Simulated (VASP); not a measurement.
# Sn4SeS3 (P4/mmm) in VASP: single point with PBE

Aim: the single point of Sn4SeS3 with PBE.

Everything below comes from runs of VASP 6.6.1. Logs are shortened: lines on timing, memory, paths and dates and some standing lists are left out, and cuts for length are marked.

### Step 1. The cell of the first run

The structure is tetragonal, space group P4/mmm (No. 123). Conventional cell: a = 4.176 Å, b = 4.176 Å, c = 11.806 Å, α = 90.00°, β = 90.00°, γ = 90.00°. Within 3.9 Å of Sn (site symmetry 4/mmm) lie 6 S at 2.93 to 2.95 Å. Sn (site symmetry 4mm) has 5 S at 2.89 to 2.95 Å and 1 Se at 3.01 Å within 3.8 Å. Within 3.9 Å of Sn (site symmetry 4/mmm) lie 4 Se at 2.95 Å and 2 S at 2.98 Å. Se (site symmetry 4/mmm) has 6 Sn at 2.95 to 3.01 Å within 3.9 Å. Within 3.9 Å of S (site symmetry 4mm) lie 6 Sn at 2.93 to 2.98 Å. Within 3.8 Å of S (site symmetry 4/mmm) lie 6 Sn at 2.89 to 2.95 Å.

### Step 2. Single point, PBE

INCAR reads:

```
SYSTEM = Sn4SeS3
  PREC = Accurate
  ENCUT = 520
  EDIFF = 1E-6
  ISMEAR = 0
  SIGMA = 0.02
  LREAL = .False.
  LASPH = .True.
  NELM = 80
  ALGO = Normal
  ISIF = 2
  LWAVE = .False.
  LCHARG = .False.
  GGA = PE
  NBANDS = 50
```

KPOINTS reads:

```
regular mesh
0
Gamma
  8 8 4
  0 0 0
```

POSCAR reads:

```
Sn4SeS3
1.0
    4.1764241739      0.0000000000      0.0000000000
    0.0000000000      4.1764241739      0.0000000000
    0.0000000000      0.0000000000     11.8055829494
Sn Se S
4 1 3
Direct
    0.0000000000      0.0000000000      0.0000000000
    0.5000000000      0.5000000000      0.2446313726
    0.0000000000      0.0000000000      0.5000000000
    0.5000000000      0.5000000000      0.7553686274
    0.5000000000      0.5000000000      0.5000000000
    0.0000000000      0.0000000000      0.7520692885
    0.5000000000      0.5000000000      0.0000000000
    0.0000000000      0.0000000000      0.2479307115
```

Potentials or basis: VASP PAW PBE potentials, release 64 (Sn_d, Se, S).

Launch:

```bash
$ cat potpaw_PBE.64/Sn_d/POTCAR potpaw_PBE.64/Se/POTCAR potpaw_PBE.64/S/POTCAR > POTCAR
$ mpirun -np 1 vasp_std > vasp.out
```

OUTCAR:

```text
SYSTEM = Sn4SeS3
   PREC = Accurate
   ENCUT = 520
   EDIFF = 1E-6
   ISMEAR = 0
   LREAL = .False.
   LASPH = .True.
   NELM = 80
   ISIF = 2
   GGA = PE

 ion  position               nearest neighbor table
   1  0.000  0.000  0.000-   6 2.93   8 2.93   7 2.95   7 2.95   7 2.95   7 2.95
   2  0.500  0.500  0.245-   7 2.89   8 2.95   8 2.95   8 2.95   8 2.95   5 3.01
   3  0.000  0.000  0.500-   5 2.95   5 2.95   5 2.95   5 2.95   8 2.98   6 2.98
   4  0.500  0.500  0.755-   7 2.89   6 2.95   6 2.95   6 2.95   6 2.95   5 3.01
   5  0.500  0.500  0.500-   3 2.95   3 2.95   3 2.95   3 2.95   4 3.01   2 3.01
   6  0.000  0.000  0.752-   1 2.93   4 2.95   4 2.95   4 2.95   4 2.95   3 2.98
   7  0.500  0.500  0.000-   2 2.89   4 2.89   1 2.95   1 2.95   1 2.95   1 2.95
   8  0.000  0.000  0.248-   1 2.93   2 2.95   2 2.95   2 2.95   2 2.95   3 2.98

  LATTYP: Found a simple tetragonal cell.
 ALAT       =     4.1764241739
 C/A-ratio  =     2.8267202894

  Lattice vectors:

 A1 = (   4.1764241739,   0.0000000000,   0.0000000000)
 A2 = (   0.0000000000,   4.1764241739,   0.0000000000)
 A3 = (   0.0000000000,   0.0000000000,  11.8055829494)

Analysis of symmetry for initial positions (statically):
=====================================================================
 Subroutine PRICEL returns:
 Original cell was already a primitive cell.

 Routine SETGRP: Setting up the symmetry group for a
 simple tetragonal supercell.

 Subroutine GETGRP returns: Found 16 space group operations
 (whereof 16 operations were pure point group operations)
 out of a pool of 16 trial point group operations.

The static configuration has the point symmetry D_4h.

Analysis of symmetry for dynamics (positions and initial velocities):
=====================================================================
 Subroutine PRICEL returns:
 Original cell was already a primitive cell.

 Routine SETGRP: Setting up the symmetry group for a
 simple tetragonal supercell.

 Subroutine GETGRP returns: Found 16 space group operations
 (whereof 16 operations were pure point group operations)
 out of a pool of 16 trial point group operations.

The dynamic configuration has the point symmetry D_4h.

 Subroutine INISYM returns: Found 16 space group operations
 (whereof 16 operations are pure point group operations),
 and found     1 'primitive' translations

----------------------------------------------------------------------------------------

                                     Primitive cell

  volume of cell :     205.9191

  direct lattice vectors                    reciprocal lattice vectors
     4.176424174  0.000000000  0.000000000     0.239439281  0.000000000  0.000000000
     0.000000000  4.176424174  0.000000000     0.000000000  0.239439281  0.000000000
     0.000000000  0.000000000 11.805582949     0.000000000  0.000000000  0.084705686

  length of vectors
     4.176424174  4.176424174 11.805582949     0.239439281  0.239439281  0.084705686

  position of ions in fractional coordinates (direct lattice)
     0.000000000  0.000000000  0.000000000
     0.500000000  0.500000000  0.244631373
     0.000000000  0.000000000  0.500000000
     0.500000000  0.500000000  0.755368627
     0.500000000  0.500000000  0.500000000
     0.000000000  0.000000000  0.752069289
     0.500000000  0.500000000  0.000000000
     0.000000000  0.000000000  0.247930711

  ion indices of the primitive-cell ions
   primitive index   ion index
                 1           1
                 2           2
                 3           3
                 4           4
                 5           5
                 6           6
                 7           7
                 8           8

----------------------------------------------------------------------------------------

 KPOINTS: regular mesh

Automatic generation of k-mesh.
 Grid dimensions read from file:
 generate k-points for:    8    8    4

 Generating k-lattice:

  Cartesian coordinates                     Fractional coordinates (reciprocal lattice)
     0.029929910  0.000000000  0.000000000     0.125000000  0.000000000  0.000000000
     0.000000000  0.029929910  0.000000000     0.000000000  0.125000000  0.000000000
     0.000000000  0.000000000  0.021176421     0.000000000  0.000000000  0.250000000

  Length of vectors
     0.029929910  0.029929910  0.021176421

  Shift w.r.t. Gamma in fractional coordinates (k-lattice)
     0.000000000  0.000000000  0.000000000

 Subroutine IBZKPT returns following result:
 ===========================================

 Found     45 irreducible k-points:

 Following reciprocal coordinates:
            Coordinates               Weight
  0.000000  0.000000  0.000000      1.000000
  0.125000  0.000000  0.000000      4.000000
  0.250000  0.000000  0.000000      4.000000
  0.375000  0.000000  0.000000      4.000000
  0.500000  0.000000  0.000000      2.000000
  0.125000  0.125000  0.000000      4.000000
[... 16 lines left out ...]
  0.375000  0.125000  0.250000     16.000000
  0.500000  0.125000  0.250000      8.000000
 [... further k-points ...]
   k-points           NKPTS =     45   k-points in BZ     NKDIM =     45   number of bands    NBANDS=     50
   number of dos      NEDOS =    301   number of ions     NIONS =      8
   total plane-waves  NPLWV =  92160
   dimension x,y,z NGX =    32 NGY =   32 NGZ =   90
   dimension x,y,z NGXF=    64 NGYF=   64 NGZF=  180
   ions per type =               4   1   3
   NGX,Y,Z   is equivalent  to a cutoff of  12.74, 12.74, 12.67 a.u.
   NGXF,Y,Z  is equivalent  to a cutoff of  25.48, 25.48, 25.35 a.u.
 SYSTEM =  Sn4SeS3
   PREC   = accura    normal or accurate (medium, high low for compatibility)
   ISTART =      0    job   : 0-new  1-cont  2-samecut
   ICHARG =      2    charge: 1-file 2-atom 10-const
   ISPIN  =      1    spin polarized calculation?
   LNONCOLLINEAR =      F non collinear calculations
   LSORBIT =      F    spin-orbit coupling
   LASPH  =      T    aspherical Exc in radial PAW
   ENCUT  =  520.0 eV  38.22 Ry    6.18 a.u.   7.77  7.77 21.95*2*pi/ulx,y,z
   NELM   =     80;   NELMIN=  2; NELMDL= -5     # of ELM steps
   EDIFF  = 0.1E-05   stopping-criterion for ELM
   LREAL  =      F    real-space projection
   EDIFFG = 0.1E-04   stopping-criterion for IOM
   NSW    =      0    number of steps for IOM
   IBRION =     -1    ionic relax: 0-MD 1-quasi-New 2-CG
   NFREE  =      0    steps in history (QN), initial steepest desc. (CG)
   ISIF   =      2    stress and relaxation
   ISYM   =      2    0-nonsym 1-usesym 2-fastsym
   POTIM  = 0.5000    time-step for ionic-motion
   TEBEG  =    0.0;   TEEND  =   0.0 temperature during run
   PSTRESS=    0.0 pullay stress
   NELECT =      80.0000    total number of electrons
   NUPDOWN=      -1.0000    fix difference up-down
   EMIN   =  10.00;   EMAX   =-10.00  energy-range for DOS
   EFERMI =   0.00;   METHOD = LEGACY
   ISMEAR =     0;   SIGMA  =   0.02  broadening in eV -4-tet -1-fermi 0-gaus
   EFERMI_NEDOS =   21; number of points for ismear=-14 and -15
   IALGO  =     38    algorithm
   IMIX   =      4    mixing-type and parameters
     AMIX     =   0.40;   BMIX     =  1.00
     AMIX_MAG =   1.60;   BMIX_MAG =  1.00
  volume/ion in A,a.u.               =      25.74       173.70
  Fermi-wavevector in a.u.,A,eV,Ry     =   1.194554  2.257381 19.414974  1.426960
  Thomas-Fermi vector in A             =   2.330542
   LORBIT       =      0    0 simple, 1 ext, 2 COOP (PROOUT), +10 PAW based schemes
   GGA     = PE    functional components
   LHFCALC =     F    Hartree Fock is set to
   AEXX    =    0.0000 exact exchange contribution
   IVDW    =     0    specifies the selected vdW correction
   LEPSILON=     F    determine dielectric tensor
   LRPA    =     F    only Hartree local field effects (RPA)
 non-spin polarized calculation
 Gauss-broadening in eV      SIGMA  =   0.02
  energy-cutoff  :      520.00
  volume of cell :      205.92
 maximum number of plane-waves:      5576
 NGX is ok and might be reduce to    32

 number of electron      79.9999951 magnetization

 Free energy of the ion-electron system (eV)
  ---------------------------------------------------
  ext. energy  EPLUGINS =         0.00000000
  ---------------------------------------------------
  free energy    TOTEN  =       -34.49029419 eV

  energy without entropy =      -34.49029418  energy(sigma->0) =      -34.49029418

 E-fermi :   6.2669     XC(G=0):  -9.6446

 val. band max:        6.2010291207   @ k =   0.5000   0.0000   0.2500
 cond. band min:       6.3327422068   @ k =   0.5000   0.0000   0.2500
 fundamental gap:      0.1317130861
 Fermi energy:         6.2668857518

 k-point     1 :       0.0000    0.0000    0.0000
  band No.  band energies     occupation
      1     -15.6716      2.00000
      2     -15.6617      2.00000
      3     -15.6534      2.00000
      4     -15.6486      2.00000
      5     -15.6486      2.00000
      6     -15.6087      2.00000
[... 42 lines left out ...]
     49      10.4997      0.00000
     50      10.6307      0.00000

 k-point     2 :       0.1250    0.0000    0.0000
  band No.  band energies     occupation
      1     -15.6700      2.00000
      2     -15.6599      2.00000
      3     -15.6547      2.00000
      4     -15.6492      2.00000
      5     -15.6485      2.00000
      6     -15.6081      2.00000
[... 42 lines left out ...]
     49      10.0210      0.00000
     50      10.3729      0.00000

 k-point     3 :       0.2500    0.0000    0.0000
  band No.  band energies     occupation
      1     -15.6668      2.00000
      2     -15.6578      2.00000
      3     -15.6548      2.00000
      4     -15.6506      2.00000
      5     -15.6483      2.00000
      6     -15.6074      2.00000
[... 42 lines left out ...]
     49       9.2157      0.00000
     50       9.6722      0.00000

 k-point     4 :       0.3750    0.0000    0.0000
  band No.  band energies     occupation
      1     -15.6646      2.00000
      2     -15.6609      2.00000
      3     -15.6520      2.00000
      4     -15.6488      2.00000
      5     -15.6481      2.00000
      6     -15.6069      2.00000
[... 999 lines left out ...]
 k-point    23 :       0.3750    0.1250    0.2500
  band No.  band energies     occupation
      1     -15.6635      2.00000
      2     -15.6619      2.00000
      3     -15.6521      2.00000
      4     -15.6489      2.00000
      5     -15.6488      2.00000
      6     -15.6045      2.00000
[... 42 lines left out ...]
     49       9.3811      0.00000
     50       9.5916      0.00000

 k-point    24 :       0.5000    0.1250    0.2500
  band No.  band energies     occupation
      1     -15.6648      2.00000
      2     -15.6613      2.00000
      3     -15.6527      2.00000
      4     -15.6489      2.00000
      5     -15.6464      2.00000
      6     -15.6042      2.00000
[... 42 lines left out ...]
     49       8.8538      0.00000
     50       9.0082      0.00000

 [... further k-points ...]
[... 5 lines left out ...]
  --------------------------------------------------------------------------------------
  -------------------------------------------------------------------------------------
  Total       -0.0493620     -0.0493620     -0.0469619      0.0000000      0.0000000     -0.0000000
  in kB       -0.3840668     -0.3840668     -0.3653921      0.0000000      0.0000000     -0.0000000
  external PRESSURE =      -0.3778419 kB  Pullay stress =       0.0000000 kB

 VOLUME and BASIS-vectors are now :
 -----------------------------------------------------------------------------
  energy-cutoff  :      520.00
  volume of cell :      205.92
      direct lattice vectors                 reciprocal lattice vectors
     4.176424174  0.000000000  0.000000000     0.239439281  0.000000000  0.000000000
     0.000000000  4.176424174  0.000000000     0.000000000  0.239439281  0.000000000
     0.000000000  0.000000000 11.805582949     0.000000000  0.000000000  0.084705686

 POSITION                                       TOTAL-FORCE (eV/Angst)
 -----------------------------------------------------------------------------------
      0.00000      0.00000      0.00000         0.000000     -0.000000      0.000000
      2.08821      2.08821      2.88802        -0.000000     -0.000000     -0.000897
      0.00000      0.00000      5.90279         0.000000     -0.000000      0.000000
      2.08821      2.08821      8.91757         0.000000      0.000000      0.000897
      2.08821      2.08821      5.90279         0.000000     -0.000000      0.000000
      0.00000      0.00000      8.87862         0.000000      0.000000     -0.000864
      2.08821      2.08821      0.00000         0.000000     -0.000000      0.000000
      0.00000      0.00000      2.92697        -0.000000      0.000000      0.000864
 -----------------------------------------------------------------------------------
    total drift:                                0.000000     -0.000000     -0.000000

  FREE ENERGIE OF THE ION-ELECTRON SYSTEM (eV)
  ---------------------------------------------------
  free  energy   TOTEN  =       -34.4902941857 eV

  energy  without entropy=      -34.4902941788  energy(sigma->0) =      -34.49029418
```

Wall time 7.7 min (1 thread of Intel Xeon 8481C, shared host); peak memory 0.52 GiB.

What came out:

```yaml
Free_energy: -34.4903 eV
Pressure: 0.0 GPa
Band_gap_on_the_k_mesh: 0.13 eV
```

Caveat: semilocal functionals underestimate gaps, and a narrow one can read as zero; spin-orbit coupling is left out, which moves the levels of the heavy elements. A k mesh can miss the band edges.
